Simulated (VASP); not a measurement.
# MnHg (Pm-3m) in VASP: further runs

MnHg is run at these levels: r2SCAN, PBE; tasks: single point, relaxation of cell and atoms.

Everything below comes from runs of VASP 6.6.1. Logs are shortened: lines on timing, memory, paths and dates and some standing lists are left out, and cuts for length are marked.

## Step 1: The cell of the first run

It takes space group Pm-3m (No. 221, cubic). Conventional cell: a = 3.315 Å, b = 3.315 Å, c = 3.315 Å, α = 90.00°, β = 90.00°, γ = 90.00°. Mn (site symmetry m-3m) has 8 Hg at 2.87 Å and 6 Mn at 3.31 to 3.32 Å within 3.8 Å. Hg (site symmetry m-3m) has 8 Mn at 2.87 Å and 6 Hg at 3.31 Å within 3.8 Å.

## Step 2: Single point, r2SCAN

Contents of POSCAR:

```
MnHg
1.0
    3.3150000000      0.0000000000      0.0000000000
    0.0000000000      3.3150000000      0.0000000000
    0.0000000000      0.0000000000      3.3150000000
Mn Hg
1 1
Direct
    0.5000000000      0.5000000000      0.5000000000
    0.0000000000      0.0000000000      0.0000000000
```

Contents of INCAR.step1:

```
SYSTEM = MnHg
PREC = Accurate
ENCUT = 550
ISMEAR = 0
SIGMA = 0.1
LREAL = .False.
LASPH = .True.
NELM = 120
NBANDS = 20
GGA = PE
ALGO = Normal
EDIFF = 1E-5
LWAVE = .True.
LCHARG = .False.
GGA_COMPAT = .False.
```

Contents of INCAR.step2:

```
SYSTEM = MnHg
PREC = Accurate
ENCUT = 550
EDIFF = 1E-6
ISMEAR = 0
SIGMA = 0.1
LREAL = .False.
LASPH = .True.
NELM = 120
ALGO = Normal
ISIF = 2
LWAVE = .False.
LCHARG = .True.
METAGGA = R2SCAN
LMIXTAU = .True.
LELF = .True.
LVHAR = .True.
NBANDS = 20
ISTART = 1
GGA_COMPAT = .False.
```

Contents of KPOINTS:

```
Automatic mesh
0
Gamma
  12 12 12
  0 0 0
```

Potentials or basis: VASP PAW PBE potentials, release 64 (Mn_pv, Hg).

Launch:

```
> cat potpaw_PBE.64/Mn_pv/POTCAR potpaw_PBE.64/Hg/POTCAR > POTCAR
> cp INCAR.step1 INCAR
> mpirun -np 1 vasp_std > vasp.out
> cp INCAR.step2 INCAR
> mpirun -np 1 vasp_std > vasp.out
```

OUTCAR:

```text
SYSTEM = MnHg
   PREC = Accurate
   ENCUT = 550
   EDIFF = 1E-6
   ISMEAR = 0
   LREAL = .False.
   LASPH = .True.
   NELM = 120
   ISIF = 2
   METAGGA = R2SCAN
   ISTART = 1

 ion  position               nearest neighbor table
   1  0.500  0.500  0.500-   2 2.87   2 2.87   2 2.87   2 2.87   2 2.87   2 2.87   2 2.87   2 2.87

   2  0.000  0.000  0.000-   1 2.87   1 2.87   1 2.87   1 2.87   1 2.87   1 2.87   1 2.87   1 2.87

  LATTYP: Found a simple cubic cell.
 ALAT       =     3.3150000000

  Lattice vectors:

 A1 = (   3.3150000000,   0.0000000000,   0.0000000000)
 A2 = (   0.0000000000,   3.3150000000,   0.0000000000)
 A3 = (   0.0000000000,   0.0000000000,   3.3150000000)

Analysis of symmetry for initial positions (statically):
=====================================================================
 Subroutine PRICEL returns:
 Original cell was already a primitive cell.

 Routine SETGRP: Setting up the symmetry group for a
 simple cubic supercell.

 Subroutine GETGRP returns: Found 48 space group operations
 (whereof 48 operations were pure point group operations)
 out of a pool of 48 trial point group operations.

The static configuration has the point symmetry O_h .

Analysis of symmetry for dynamics (positions and initial velocities):
=====================================================================
 Subroutine PRICEL returns:
 Original cell was already a primitive cell.

 Routine SETGRP: Setting up the symmetry group for a
 simple cubic supercell.

 Subroutine GETGRP returns: Found 48 space group operations
 (whereof 48 operations were pure point group operations)
 out of a pool of 48 trial point group operations.

The dynamic configuration has the point symmetry O_h .

 Subroutine INISYM returns: Found 48 space group operations
 (whereof 48 operations are pure point group operations),
 and found     1 'primitive' translations

----------------------------------------------------------------------------------------

                                     Primitive cell

  volume of cell :      36.4293

  direct lattice vectors                    reciprocal lattice vectors
     3.315000000  0.000000000  0.000000000     0.301659125  0.000000000  0.000000000
     0.000000000  3.315000000  0.000000000     0.000000000  0.301659125  0.000000000
     0.000000000  0.000000000  3.315000000     0.000000000  0.000000000  0.301659125

  length of vectors
     3.315000000  3.315000000  3.315000000     0.301659125  0.301659125  0.301659125

  position of ions in fractional coordinates (direct lattice)
     0.500000000  0.500000000  0.500000000
     0.000000000  0.000000000  0.000000000

  ion indices of the primitive-cell ions
   primitive index   ion index
                 1           1
                 2           2

----------------------------------------------------------------------------------------

 KPOINTS: Automatic mesh

Automatic generation of k-mesh.
 Grid dimensions read from file:
 generate k-points for:   12   12   12

 Generating k-lattice:

  Cartesian coordinates                     Fractional coordinates (reciprocal lattice)
     0.025138260  0.000000000  0.000000000     0.083333333  0.000000000  0.000000000
     0.000000000  0.025138260  0.000000000     0.000000000  0.083333333  0.000000000
     0.000000000  0.000000000  0.025138260     0.000000000  0.000000000  0.083333333

  Length of vectors
     0.025138260  0.025138260  0.025138260

  Shift w.r.t. Gamma in fractional coordinates (k-lattice)
     0.000000000  0.000000000  0.000000000

 Subroutine IBZKPT returns following result:
 ===========================================

 Found     84 irreducible k-points:

 Following reciprocal coordinates:
            Coordinates               Weight
  0.000000  0.000000  0.000000      1.000000
  0.083333  0.000000  0.000000      6.000000
  0.166667  0.000000  0.000000      6.000000
  0.250000  0.000000  0.000000      6.000000
  0.333333  0.000000  0.000000      6.000000
  0.416667  0.000000  0.000000      6.000000
[... 16 lines left out ...]
  0.333333  0.333333  0.000000     12.000000
  0.416667  0.333333  0.000000     24.000000
 [... further k-points ...]
   k-points           NKPTS =     84   k-points in BZ     NKDIM =     84   number of bands    NBANDS=     20
   number of dos      NEDOS =    301   number of ions     NIONS =      2
   total plane-waves  NPLWV =  21952
   dimension x,y,z NGX =    28 NGY =   28 NGZ =   28
   dimension x,y,z NGXF=    56 NGYF=   56 NGZF=   56
   ions per type =               1   1
   NGX,Y,Z   is equivalent  to a cutoff of  14.04, 14.04, 14.04 a.u.
   NGXF,Y,Z  is equivalent  to a cutoff of  28.08, 28.08, 28.08 a.u.
 SYSTEM =  MnHg
   PREC   = accura    normal or accurate (medium, high low for compatibility)
   ISTART =      1    job   : 0-new  1-cont  2-samecut
   ICHARG =      0    charge: 1-file 2-atom 10-const
   ISPIN  =      1    spin polarized calculation?
   LNONCOLLINEAR =      F non collinear calculations
   LSORBIT =      F    spin-orbit coupling
   LASPH  =      T    aspherical Exc in radial PAW
   ENCUT  =  550.0 eV  40.42 Ry    6.36 a.u.   6.34  6.34  6.34*2*pi/ulx,y,z
   NELM   =    120;   NELMIN=  2; NELMDL=  0     # of ELM steps
   EDIFF  = 0.1E-05   stopping-criterion for ELM
   LREAL  =      F    real-space projection
   EDIFFG = 0.1E-04   stopping-criterion for IOM
   NSW    =      0    number of steps for IOM
   IBRION =     -1    ionic relax: 0-MD 1-quasi-New 2-CG
   NFREE  =      0    steps in history (QN), initial steepest desc. (CG)
   ISIF   =      2    stress and relaxation
   ISYM   =      2    0-nonsym 1-usesym 2-fastsym
   POTIM  = 0.5000    time-step for ionic-motion
   TEBEG  =    0.0;   TEEND  =   0.0 temperature during run
   PSTRESS=    0.0 pullay stress
   NELECT =      25.0000    total number of electrons
   NUPDOWN=      -1.0000    fix difference up-down
   EMIN   =  10.00;   EMAX   =-10.00  energy-range for DOS
   EFERMI =   0.00;   METHOD = LEGACY
   ISMEAR =     0;   SIGMA  =   0.10  broadening in eV -4-tet -1-fermi 0-gaus
   EFERMI_NEDOS =   21; number of points for ismear=-14 and -15
   IALGO  =     38    algorithm
   IMIX   =      4    mixing-type and parameters
     AMIX     =   0.40;   BMIX     =  1.00
     AMIX_MAG =   1.60;   BMIX_MAG =  1.00
  volume/ion in A,a.u.               =      18.21       122.92
  Fermi-wavevector in a.u.,A,eV,Ry     =   1.444014  2.728790 28.370534  2.085175
  Thomas-Fermi vector in A             =   2.562356
   LORBIT       =      0    0 simple, 1 ext, 2 COOP (PROOUT), +10 PAW based schemes
   METAGGA = R2SCAN    functional components
   LHFCALC =     F    Hartree Fock is set to
   AEXX    =    0.0000 exact exchange contribution
   IVDW    =     0    specifies the selected vdW correction
   LEPSILON=     F    determine dielectric tensor
   LRPA    =     F    only Hartree local field effects (RPA)
 non-spin polarized calculation
 Gauss-broadening in eV      SIGMA  =   0.10
  energy-cutoff  :      550.00
  volume of cell :       36.43
 maximum number of plane-waves:      1081
 NGX is ok and might be reduce to    28
   NGX = 13   NGY = 13   NGZ = 13

 number of electron      25.0000013 magnetization

 Free energy of the ion-electron system (eV)
  ---------------------------------------------------
  ext. energy  EPLUGINS =         0.00000000
  ---------------------------------------------------
  free energy    TOTEN  =       -61.29699234 eV

  energy without entropy =      -61.27303447  energy(sigma->0) =      -61.28501340

 E-fermi :   4.6985     XC(G=0): -12.6606

 val. band max:        4.6931257453   @ k =   0.4167   0.1667   0.1667
 cond. band min:       4.7037000385   @ k =   0.3333   0.3333   0.3333
 fundamental gap:      0.0105742932
 Fermi energy:         4.6985388949

 k-point     1 :       0.0000    0.0000    0.0000
  band No.  band energies     occupation
      1     -44.7676      2.00000
      2     -44.7676      2.00000
      3     -44.7676      2.00000
      4      -4.5778      2.00000
      5      -3.4406      2.00000
      6      -3.4406      2.00000
[... 12 lines left out ...]
     19      17.2744      0.00000
     20      17.2744      0.00000

 k-point     2 :       0.0833    0.0000    0.0000
  band No.  band energies     occupation
      1     -44.7688      2.00000
      2     -44.7675      2.00000
      3     -44.7675      2.00000
      4      -4.4656      2.00000
      5      -3.4246      2.00000
      6      -3.3880      2.00000
[... 12 lines left out ...]
     19      17.2911      0.00000
     20      17.8737      0.00000

 k-point     3 :       0.1667    0.0000    0.0000
  band No.  band energies     occupation
      1     -44.7723      2.00000
      2     -44.7673      2.00000
      3     -44.7673      2.00000
      4      -4.1573      2.00000
      5      -3.3805      2.00000
      6      -3.2123      2.00000
[... 12 lines left out ...]
     19      17.3422      0.00000
     20      19.7337      0.00000

 k-point     4 :       0.2500    0.0000    0.0000
  band No.  band energies     occupation
      1     -44.7770      2.00000
      2     -44.7670      2.00000
      3     -44.7670      2.00000
      4      -3.7731      2.00000
      5      -3.3190      2.00000
      6      -2.8246      2.00000
[... 12 lines left out ...]
     19      17.4296      0.00000
     20      20.9612      0.00000

 k-point     5 :       0.3333    0.0000    0.0000
  band No.  band energies     occupation
      1     -44.7817      2.00000
      2     -44.7667      2.00000
      3     -44.7667      2.00000
      4      -3.4899      2.00000
      5      -3.2559      2.00000
      6      -2.5230      2.00000
[... 12 lines left out ...]
     19      17.5496      0.00000
     20      20.1775      0.00000
[... 353 lines left out ...]
      6      -2.6274      2.00000
[... 12 lines left out ...]
     19      17.6062      0.00000
     20      18.7037      0.00000

 k-point    22 :       0.5000    0.2500    0.0000
  band No.  band energies     occupation
      1     -44.7854      2.00000
      2     -44.7753      2.00000
      3     -44.7656      2.00000
      4      -3.2094      2.00000
      5      -3.1858      2.00000
      6      -2.6539      2.00000
[... 12 lines left out ...]
     19      17.9742      0.00000
     20      18.1454      0.00000

 k-point    23 :       0.3333    0.3333    0.0000
  band No.  band energies     occupation
      1     -44.7805      2.00000
      2     -44.7801      2.00000
      3     -44.7656      2.00000
      4      -3.2894      2.00000
      5      -3.1990      2.00000
      6      -2.5876      2.00000
[... 12 lines left out ...]
     19      17.4460      0.00000
     20      19.0316      0.00000

 k-point    24 :       0.4167    0.3333    0.0000
  band No.  band energies     occupation
      1     -44.7836      2.00000
      2     -44.7799      2.00000
      3     -44.7653      2.00000
      4      -3.3683      2.00000
      5      -3.2062      2.00000
      6      -2.6483      2.00000
[... 12 lines left out ...]
     19      17.6554      0.00000
     20      18.4888      0.00000

 [... further k-points ...]
[... 5 lines left out ...]
  --------------------------------------------------------------------------------------
  -------------------------------------------------------------------------------------
  Total       -4.1027431     -4.1027431     -4.1027431      0.0000000      0.0000000     -0.0000000
  in kB     -180.4406196   -180.4406196   -180.4406196      0.0000000      0.0000000     -0.0000000
  external PRESSURE =    -180.4406196 kB  Pullay stress =       0.0000000 kB

 VOLUME and BASIS-vectors are now :
 -----------------------------------------------------------------------------
  energy-cutoff  :      550.00
  volume of cell :       36.43
      direct lattice vectors                 reciprocal lattice vectors
     3.315000000  0.000000000  0.000000000     0.301659125  0.000000000  0.000000000
     0.000000000  3.315000000  0.000000000     0.000000000  0.301659125  0.000000000
     0.000000000  0.000000000  3.315000000     0.000000000  0.000000000  0.301659125

 POSITION                                       TOTAL-FORCE (eV/Angst)
 -----------------------------------------------------------------------------------
      1.65750      1.65750      1.65750         0.000000      0.000000      0.000000
      0.00000      0.00000      0.00000         0.000000      0.000000      0.000000
 -----------------------------------------------------------------------------------
    total drift:                                0.000000      0.000000      0.000000

  FREE ENERGIE OF THE ION-ELECTRON SYSTEM (eV)
  ---------------------------------------------------
  free  energy   TOTEN  =       -61.2969923356 eV

  energy  without entropy=      -61.2730344667  energy(sigma->0) =      -61.28501340
```

It took 1.7 min on 1 thread of Intel Xeon 6975P-C (Granite Rapids), shared host; peak memory 0.21 GiB.

What came out:

| Item | Value |
| --- | --- |
| Free energy | -61.2970 eV |
| Pressure | -18.0 GPa |
| Band gap on the k mesh | zero (an odd number of electrons rules out a gap without spin polarisation) |

Caveat: the cell stands under tension; the PAW data sets were made with another functional, which shifts forces and pressure a little; spin-orbit coupling is left out, which moves the levels of the heavy elements; the run has no spin polarisation. Spin polarisation is off, so any magnetic state and its effect on volume and gap are missing.

## Step 3: Relaxation of cell and atoms, PBE

Contents of INCAR:

```
SYSTEM = MnHg
PREC = Accurate
ENCUT = 500
EDIFF = 1E-7
ISMEAR = 0
SIGMA = 0.1
LREAL = .False.
LASPH = .True.
NELM = 120
ALGO = Normal
ISIF = 3
LWAVE = .False.
LCHARG = .False.
GGA = PE
IBRION = 2
NSW = 80
EDIFFG = -0.01
GGA_COMPAT = .False.
NELMIN = 4
```

KPOINTS is that of step 2.

POSCAR is that of step 2.

Potentials or basis: VASP PAW PBE potentials, release 64 (Mn_pv, Hg).

Launch:

```
> cat potpaw_PBE.64/Mn_pv/POTCAR potpaw_PBE.64/Hg/POTCAR > POTCAR
> mpirun -np 1 vasp_std > vasp.out
```

It took 48 s on 1 thread of Intel Xeon 6975P-C (Granite Rapids), shared host; peak memory 0.18 GiB.

It converged, with:

* Free energy: -7.3023 eV
* Relaxed volume: 15.72 Å³/atom
* Relaxed cell: a = 3.156 Å, b = 3.156 Å, c = 3.156 Å, α = 90.00°, β = 90.00°, γ = 90.00°
* Space group after relaxing (to 0.1 Å): Pm-3m (No. 221)
* Energy gained by relaxing: 132.0 meV/atom
* Ionic steps: 6
* Pressure after relaxing: 0.0 GPa
* Band gap on the k mesh: zero (an odd number of electrons rules out a gap without spin polarisation)

The path:
```csv
step,energy change (eV),largest force (eV/Å),pressure (GPa),volume (Å³)
1,0.0000,0.0000,-14.47,36.43
2,-0.1035,0.0000,18.98,28.43
3,-0.2640,0.0000,-0.25,31.49
4,-0.2640,0.0000,0.17,31.40
5,-0.2640,0.0000,-0.16,31.47
6,-0.2640,0.0000,0.01,31.43
```

Final structure:
```
CELL_PARAMETERS angstrom
3.15600 0.00000 0.00000
0.00000 3.15600 0.00000
0.00000 0.00000 3.15600
ATOMIC_POSITIONS crystal
Mn 0.50000 0.50000 0.50000
Hg 0.00000 0.00000 0.00000
```

Levels at points of the mesh, in eV from the Fermi level:
```tsv
k point	band 11	band 12	band 13	band 14	band 15	band 16
(0.00, 0.00, 0.00)	-0.86	0.33	0.33	0.33	6.29	6.29
(0.50, 0.00, 0.00)	-1.40	-0.74	-0.74	0.04	0.90	12.26
(0.50, 0.50, 0.00)	-1.17	-0.55	0.26	0.26	0.54	3.05
(0.50, 0.50, 0.50)	-2.40	0.58	0.58	1.76	5.98	5.98
```

Caveat: spin-orbit coupling is left out, which moves the levels of the heavy elements; the run has no spin polarisation.

## Step 4: Single point, PBE, collinear spin, ferromagnetic start

Contents of INCAR:

```
ALGO     = Normal         # electronic algorithm
EDIFF    = 1E-6           # SCF threshold, eV
ENCUT    = 500            # plane-wave cutoff, eV
GGA      = PE             # functional
GGA_COMPAT= F            
ISIF     = 2              # what is computed and relaxed
ISMEAR   = 0              # smearing method
ISPIN    = 2              # spin polarisation
LASPH    = T              # aspherical terms in the spheres
LCHARG   = F              # write CHGCAR
LMAXMIX  = 4              # l up to which the mixer works
LORBIT   = 11             # projections on sites
LREAL    = F              # projectors in reciprocal space
LWAVE    = F              # write WAVECAR
MAGMOM   = 4.25 0         # initial moments
NBANDS   = 24             # bands
NELM     = 200            # most SCF steps
PREC     = Accurate       # precision mode
SIGMA    = 0.1            # smearing width, eV
```

Contents of KPOINTS:

```
k-points
0
Gamma
  12 12 12
```

POSCAR is that of step 3.

Potentials or basis: VASP PAW PBE potentials, release 64 (Mn_pv, Hg).

Launch:

```
> cat potpaw_PBE.64/Mn_pv/POTCAR potpaw_PBE.64/Hg/POTCAR > POTCAR
> mpirun -np 1 vasp_std > vasp.out
```

OUTCAR:

```text
EDIFF = 1E-6
   ENCUT = 500
   GGA = PE
   ISIF = 2
   ISMEAR = 0
   ISPIN = 2
   LASPH = T
   LORBIT = 11
   LREAL = F
   NELM = 200
   PREC = Accurate

 ion  position               nearest neighbor table
   1  0.500  0.500  0.500-   2 2.87   2 2.87   2 2.87   2 2.87   2 2.87   2 2.87   2 2.87   2 2.87

   2  0.000  0.000  0.000-   1 2.87   1 2.87   1 2.87   1 2.87   1 2.87   1 2.87   1 2.87   1 2.87

  LATTYP: Found a simple cubic cell.
 ALAT       =     3.3150000000

  Lattice vectors:
[... 1511 lines left out ...]
  in kB       10.6651317     10.6651317     10.6651317     -0.0000000      0.0000000      0.0000000
  external PRESSURE =      10.6651317 kB  Pullay stress =       0.0000000 kB

 VOLUME and BASIS-vectors are now :
 -----------------------------------------------------------------------------
  energy-cutoff  :      500.00
  volume of cell :       36.43
      direct lattice vectors                 reciprocal lattice vectors
     3.315000000  0.000000000  0.000000000     0.301659125  0.000000000  0.000000000
     0.000000000  3.315000000  0.000000000     0.000000000  0.301659125  0.000000000
     0.000000000  0.000000000  3.315000000     0.000000000  0.000000000  0.301659125

 POSITION                                       TOTAL-FORCE (eV/Angst)
 -----------------------------------------------------------------------------------
      1.65750      1.65750      1.65750         0.000000      0.000000      0.000000
      0.00000      0.00000      0.00000         0.000000      0.000000      0.000000
 -----------------------------------------------------------------------------------
    total drift:                                0.000000      0.000000     -0.000000

  FREE ENERGIE OF THE ION-ELECTRON SYSTEM (eV)
  ---------------------------------------------------
  free  energy   TOTEN  =        -8.4966778426 eV

  energy  without entropy=       -8.4898992309  energy(sigma->0) =       -8.49328854

 total charge

# of ion       s       p       d       tot
------------------------------------------
    1        0.252   6.173   4.975  11.401
    2        0.817   0.519   9.255  10.590
--------------------------------------------------
tot          1.069   6.692  14.230  21.991

 magnetization (x)

# of ion       s       p       d       tot
------------------------------------------
    1        0.029   0.016   3.794   3.839
    2       -0.042  -0.061   0.049  -0.055
--------------------------------------------------
tot         -0.013  -0.046   3.843   3.784
```

stdout:

```text
POSCAR found type information on POSCAR MnHg
 POSCAR found :  2 types and       2 ions
 scaLAPACK will be used
 LDA part: xc-table for (Slater+PW92), standard interpolation
 POSCAR, INCAR and KPOINTS ok, starting setup
 FFT: planning ... GRIDC
 FFT: planning ... GRID_SOFT
 FFT: planning ... GRID
 WAVECAR not read
 entering main loop
```

It took 32 s on 1 thread of Intel Xeon 6975P-C (Granite Rapids), shared host; peak memory 0.23 GiB.

What came out:

```yaml
Free_energy: -8.4967 eV
Pressure: 1.1 GPa
Net_moment: 3.93 μB per cell
Site_moments: Mn +3.84; Hg -0.06 μB
Valence_electrons_inside_the_program's_atomic_spheres: Mn 11.40; Hg 10.59
```

Caveat: spin-orbit coupling is left out, which moves the levels of the heavy elements.

(Continued in part 2 of 2.)
